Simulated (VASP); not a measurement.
# Al (Fm-3m) in VASP: single point with PBEsol+D4

Aim: the single point of Al with PBEsol+D4.

All numbers are computed with VASP 6.6.1; they aren't measurements. Logs are shortened: lines on timing, memory, paths and dates and some standing lists are left out, and cuts for length are marked.

### 1 The cell of the first run

Symmetry: Fm-3m, No. 225, cubic system. The conventional cell has a = 3.983 Å, b = 3.983 Å, c = 3.983 Å, α = 90.00°, β = 90.00°, γ = 90.00°. Al (site symmetry m-3m) has 12 Al at 2.82 Å within 3.7 Å.

### 2 Single point, PBEsol+D4

INCAR reads:

```
SYSTEM = Al
ALGO     = Normal         ! electronic algorithm
EDIFF    = 1E-6           ! SCF threshold, eV
ENCUT    = 500            ! plane-wave cutoff, eV
GGA      = PS             ! functional
GGA_COMPAT= .False.      
ISIF     = 2              ! what is computed and relaxed
ISMEAR   = 0              ! smearing method
IVDW     = 13             ! dispersion correction
LASPH    = .True.         ! aspherical terms in the spheres
LCHARG   = .False.        ! write CHGCAR
LREAL    = .False.        ! projectors in reciprocal space
LWAVE    = .False.        ! write WAVECAR
NBANDS   = 8              ! bands
NELM     = 120            ! most SCF steps
PREC     = Accurate       ! precision mode
SIGMA    = 0.1            ! smearing width, eV
```

KPOINTS reads:

```
k-points
0
Gamma
  18 18 18
  0 0 0
```

POSCAR reads:

```
Al
1.0
    0.0000000000      1.9917186254      1.9917186254
    1.9917186254      0.0000000000      1.9917186254
    1.9917186254      1.9917186254      0.0000000000
Al
1
Direct
    0.0000000000      0.0000000000      0.0000000000
```

Potentials or basis: VASP PAW PBE potentials, release 64 (Al).

Launch:

```sh
cat potpaw_PBE.64/Al/POTCAR > POTCAR
mpirun -np 1 vasp_std > vasp.out
```

OUTCAR:

```text
SYSTEM = Al
   EDIFF = 1E-6
   ENCUT = 500
   GGA = PS
   ISIF = 2
   ISMEAR = 0
   IVDW = 13
   LASPH = .True.
   LREAL = .False.
   NELM = 120
   PREC = Accurate

 ion  position               nearest neighbor table
   1  0.000  0.000  0.000-

  LATTYP: Found a face centered cubic cell.
 ALAT       =     3.9834372508

  Lattice vectors:

 A1 = (   0.0000000000,   1.9917186254,   1.9917186254)
 A2 = (   1.9917186254,   0.0000000000,   1.9917186254)
 A3 = (   1.9917186254,   1.9917186254,   0.0000000000)

Analysis of symmetry for initial positions (statically):
=====================================================================
 Subroutine PRICEL returns:
 Original cell was already a primitive cell.

 Routine SETGRP: Setting up the symmetry group for a
 face centered cubic supercell.

 Subroutine GETGRP returns: Found 48 space group operations
 (whereof 48 operations were pure point group operations)
 out of a pool of 48 trial point group operations.

The static configuration has the point symmetry O_h .

Analysis of symmetry for dynamics (positions and initial velocities):
=====================================================================
 Subroutine PRICEL returns:
 Original cell was already a primitive cell.

 Routine SETGRP: Setting up the symmetry group for a
 face centered cubic supercell.

 Subroutine GETGRP returns: Found 48 space group operations
 (whereof 48 operations were pure point group operations)
 out of a pool of 48 trial point group operations.

The dynamic configuration has the point symmetry O_h .

 Subroutine INISYM returns: Found 48 space group operations
 (whereof 48 operations are pure point group operations),
 and found     1 'primitive' translations

----------------------------------------------------------------------------------------

                                     Primitive cell

  volume of cell :      15.8021

  direct lattice vectors                    reciprocal lattice vectors
     0.000000000  1.991718625  1.991718625    -0.251039476  0.251039476  0.251039476
     1.991718625  0.000000000  1.991718625     0.251039476 -0.251039476  0.251039476
     1.991718625  1.991718625  0.000000000     0.251039476  0.251039476 -0.251039476

  length of vectors
     2.816715492  2.816715492  2.816715492     0.434813127  0.434813127  0.434813127

  position of ions in fractional coordinates (direct lattice)
     0.000000000  0.000000000  0.000000000

  ion indices of the primitive-cell ions
   primitive index   ion index
                 1           1

----------------------------------------------------------------------------------------

 KPOINTS: k-points

Automatic generation of k-mesh.
 Grid dimensions read from file:
 generate k-points for:   18   18   18

 Generating k-lattice:

  Cartesian coordinates                     Fractional coordinates (reciprocal lattice)
    -0.013946638  0.013946638  0.013946638     0.055555556  0.000000000  0.000000000
     0.013946638 -0.013946638  0.013946638     0.000000000  0.055555556  0.000000000
     0.013946638  0.013946638 -0.013946638     0.000000000  0.000000000  0.055555556

  Length of vectors
     0.024156285  0.024156285  0.024156285

  Shift w.r.t. Gamma in fractional coordinates (k-lattice)
     0.000000000  0.000000000  0.000000000

 Subroutine IBZKPT returns following result:
 ===========================================

 Found    195 irreducible k-points:

 Following reciprocal coordinates:
            Coordinates               Weight
  0.000000  0.000000  0.000000      1.000000
  0.055556  0.000000  0.000000      8.000000
  0.111111  0.000000  0.000000      8.000000
  0.166667  0.000000  0.000000      8.000000
  0.222222  0.000000  0.000000      8.000000
  0.277778  0.000000  0.000000      8.000000
[... 16 lines left out ...]
 -0.277778  0.055556  0.000000     24.000000
 -0.222222  0.055556  0.000000     24.000000
 [... further k-points ...]
   k-points           NKPTS =    195   k-points in BZ     NKDIM =    195   number of bands    NBANDS=      8
   number of dos      NEDOS =    301   number of ions     NIONS =      1
   total plane-waves  NPLWV =  13824
   dimension x,y,z NGX =    24 NGY =   24 NGZ =   24
   dimension x,y,z NGXF=    48 NGYF=   48 NGZF=   48
   ions per type =               1
   NGX,Y,Z   is equivalent  to a cutoff of  14.17, 14.17, 14.17 a.u.
   NGXF,Y,Z  is equivalent  to a cutoff of  28.33, 28.33, 28.33 a.u.
 SYSTEM =  Al
   PREC   = accura    normal or accurate (medium, high low for compatibility)
   ISTART =      0    job   : 0-new  1-cont  2-samecut
   ICHARG =      2    charge: 1-file 2-atom 10-const
   ISPIN  =      1    spin polarized calculation?
   LNONCOLLINEAR =      F non collinear calculations
   LSORBIT =      F    spin-orbit coupling
   LASPH  =      T    aspherical Exc in radial PAW
   ENCUT  =  500.0 eV  36.75 Ry    6.06 a.u.   5.14  5.14  5.14*2*pi/ulx,y,z
   NELM   =    120;   NELMIN=  2; NELMDL= -5     # of ELM steps
   EDIFF  = 0.1E-05   stopping-criterion for ELM
   LREAL  =      F    real-space projection
   EDIFFG = 0.1E-04   stopping-criterion for IOM
   NSW    =      0    number of steps for IOM
   IBRION =     -1    ionic relax: 0-MD 1-quasi-New 2-CG
   NFREE  =      0    steps in history (QN), initial steepest desc. (CG)
   ISIF   =      2    stress and relaxation
   ISYM   =      2    0-nonsym 1-usesym 2-fastsym
   POTIM  = 0.5000    time-step for ionic-motion
   TEBEG  =    0.0;   TEEND  =   0.0 temperature during run
   PSTRESS=    0.0 pullay stress
   NELECT =       3.0000    total number of electrons
   NUPDOWN=      -1.0000    fix difference up-down
   EMIN   =  10.00;   EMAX   =-10.00  energy-range for DOS
   EFERMI =   0.00;   METHOD = LEGACY
   ISMEAR =     0;   SIGMA  =   0.10  broadening in eV -4-tet -1-fermi 0-gaus
   EFERMI_NEDOS =   21; number of points for ismear=-14 and -15
   IALGO  =     38    algorithm
   IMIX   =      4    mixing-type and parameters
     AMIX     =   0.40;   BMIX     =  1.00
     AMIX_MAG =   1.60;   BMIX_MAG =  1.00
  volume/ion in A,a.u.               =      15.80       106.64
  Fermi-wavevector in a.u.,A,eV,Ry     =   0.940901  1.778045 12.045166  0.885295
  Thomas-Fermi vector in A             =   2.068359
   LORBIT       =      0    0 simple, 1 ext, 2 COOP (PROOUT), +10 PAW based schemes
   GGA     = PS    functional components
   LHFCALC =     F    Hartree Fock is set to
   AEXX    =    0.0000 exact exchange contribution
   IVDW    =    13    specifies the selected vdW correction
   LEPSILON=     F    determine dielectric tensor
   LRPA    =     F    only Hartree local field effects (RPA)
 non-spin polarized calculation
 Gauss-broadening in eV      SIGMA  =   0.10
  energy-cutoff  :      500.00
  volume of cell :       15.80
 maximum number of plane-waves:       412
 NGX is ok and might be reduce to    24

 number of electron       3.0000000 magnetization

 Free energy of the ion-electron system (eV)
  ---------------------------------------------------
  ext. energy  EPLUGINS =         0.00000000
  ---------------------------------------------------
  free energy    TOTEN  =        -4.08816338 eV

  energy without entropy =       -4.08522893  energy(sigma->0) =       -4.08669616

 E-fermi :   8.3998     XC(G=0): -10.4154

 val. band max:        8.3761939803   @ k =   0.5000   0.4444   0.0556
 cond. band min:       8.4001284763   @ k =  -0.4444   0.3333   0.1111
 fundamental gap:      0.0239344960
 Fermi energy:         8.3998431773

 k-point     1 :       0.0000    0.0000    0.0000
  band No.  band energies     occupation
      1      -3.0244      2.00000
      2      21.2430      0.00000
      3      21.2430      0.00000
      4      21.2430      0.00000
      5      23.0675      0.00000
      6      23.0675      0.00000
      7      23.0675      0.00000
      8      25.2100      0.00000

 k-point     2 :       0.0556    0.0000    0.0000
  band No.  band energies     occupation
      1      -2.9380      2.00000
      2      19.7537      0.00000
      3      20.9691      0.00000
      4      20.9691      0.00000
      5      23.4779      0.00000
      6      23.4779      0.00000
      7      23.5763      0.00000
      8      26.1295      0.00000

 k-point     3 :       0.1111    0.0000    0.0000
  band No.  band energies     occupation
      1      -2.6794      2.00000
      2      17.4924      0.00000
      3      20.4845      0.00000
      4      20.4845      0.00000
      5      23.6022      0.00000
      6      24.3464      0.00000
      7      24.3464      0.00000
      8      26.7016      0.00000

 k-point     4 :       0.1667    0.0000    0.0000
  band No.  band energies     occupation
      1      -2.2494      2.00000
      2      15.2059      0.00000
      3      20.0479      0.00000
      4      20.0479      0.00000
      5      23.4184      0.00000
      6      24.9503      0.00000
      7      24.9503      0.00000
      8      26.0421      0.00000

 k-point     5 :       0.2222    0.0000    0.0000
  band No.  band energies     occupation
      1      -1.6498      2.00000
      2      12.9948      0.00000
      3      19.7232      0.00000
      4      19.7232      0.00000
      5      23.2321      0.00000
      6      24.0798      0.00000
      7      24.0798      0.00000
      8      27.0738      0.00000

 k-point     6 :       0.2778    0.0000    0.0000
  band No.  band energies     occupation
      1      -0.8828      2.00000
      2      10.8922      0.00000
      3      19.5287      0.00000
      4      19.5287      0.00000
      5      23.0523      0.00000
      6      23.0523      0.00000
      7      23.1216      0.00000
      8      27.1746      0.00000

 k-point     7 :       0.3333    0.0000    0.0000
  band No.  band energies     occupation
      1       0.0488      2.00000
      2       8.9146      0.00000
      3      19.4709      0.00000
      4      19.4709      0.00000
      5      22.1264      0.00000
      6      22.1264      0.00000
      7      23.1265      0.00000
      8      26.2248      0.00000
[... 133 lines left out ...]
 k-point    20 :      -0.4444    0.0556    0.0000
  band No.  band energies     occupation
      1       2.9100      2.00000
      2       4.9138      2.00000
      3      18.1664      0.00000
      4      19.3619      0.00000
      5      20.8509      0.00000
      6      21.1471      0.00000
      7      24.3512      0.00000
      8      25.3450      0.00000

 k-point    21 :      -0.3889    0.0556    0.0000
  band No.  band energies     occupation
      1       1.6147      2.00000
      2       6.5593      2.00000
      3      17.8917      0.00000
      4      19.9735      0.00000
      5      20.8714      0.00000
      6      21.4736      0.00000
      7      24.0145      0.00000
      8      25.9988      0.00000

 k-point    22 :      -0.3333    0.0556    0.0000
  band No.  band energies     occupation
      1       0.4702      2.00000
      2       8.3530      1.49243
      3      17.7637      0.00000
      4      20.6919      0.00000
      5      20.7736      0.00000
      6      22.2343      0.00000
      7      23.8238      0.00000
      8      26.7664      0.00000

 k-point    23 :      -0.2778    0.0556    0.0000
  band No.  band energies     occupation
      1      -0.5150      2.00000
      2      10.2829      0.00000
      3      17.7826      0.00000
      4      20.7320      0.00000
      5      21.6315      0.00000
      6      23.1124      0.00000
      7      23.7835      0.00000
      8      27.5759      0.00000

 k-point    24 :      -0.2222    0.0556    0.0000
  band No.  band energies     occupation
      1      -1.3368      2.00000
      2      12.3384      0.00000
      3      17.9481      0.00000
      4      20.8643      0.00000
      5      22.6549      0.00000
      6      23.7540      0.00000
      7      24.2106      0.00000
      8      26.4438      0.00000

 [... further k-points ...]

------------------------ aborting loop because EDIFF is reached ----------------------------------------

  DFT-D4 for vdW energy calculation

  Edisp (eV):   -0.20842

  FORCE on cell =-STRESS in cart. coord.  units (eV):
  Direction    XX          YY          ZZ          XY          YZ          ZX
  --------------------------------------------------------------------------------------
  -------------------------------------------------------------------------------------
  Total       0.00891     0.00891     0.00891    -0.00000     0.00000     0.00000
  in kB       0.90388     0.90388     0.90388    -0.00000     0.00000     0.00000
  external pressure =        0.90 kB  Pullay stress =        0.00 kB

 VOLUME and BASIS-vectors are now :
 -----------------------------------------------------------------------------
  energy-cutoff  :      500.00
  volume of cell :       15.80
      direct lattice vectors                 reciprocal lattice vectors
     0.000000000  1.991718625  1.991718625    -0.251039476  0.251039476  0.251039476
     1.991718625  0.000000000  1.991718625     0.251039476 -0.251039476  0.251039476
     1.991718625  1.991718625  0.000000000     0.251039476  0.251039476 -0.251039476

 POSITION                                       TOTAL-FORCE (eV/Angst)
 -----------------------------------------------------------------------------------
      0.00000      0.00000      0.00000         0.000000      0.000000     -0.000000
 -----------------------------------------------------------------------------------
    total drift:                                0.000000     -0.000000     -0.000000

  FREE ENERGIE OF THE ION-ELECTRON SYSTEM (eV)
  ---------------------------------------------------
  free  energy   TOTEN  =        -4.2965881209 eV

  energy  without entropy=       -4.2936536700  energy(sigma->0) =       -4.29512090
```

Run time: 8.9 s. Hardware: 1 thread of Intel Xeon 8481C, shared host; peak memory 0.14 GiB.

Results:

| Item | Value |
| --- | --- |
| Free energy | -4.2966 eV |
| Pressure | 0.1 GPa |
| Band gap on the k mesh | zero (an odd number of electrons rules out a gap without spin polarisation) |
| Dispersion energy per atom | -0.208 eV |

Caveat: the PAW data sets were made with another functional, which shifts forces and pressure a little.

The gap in the log of VASP goes by the Fermi energy; the results here count the filled bands.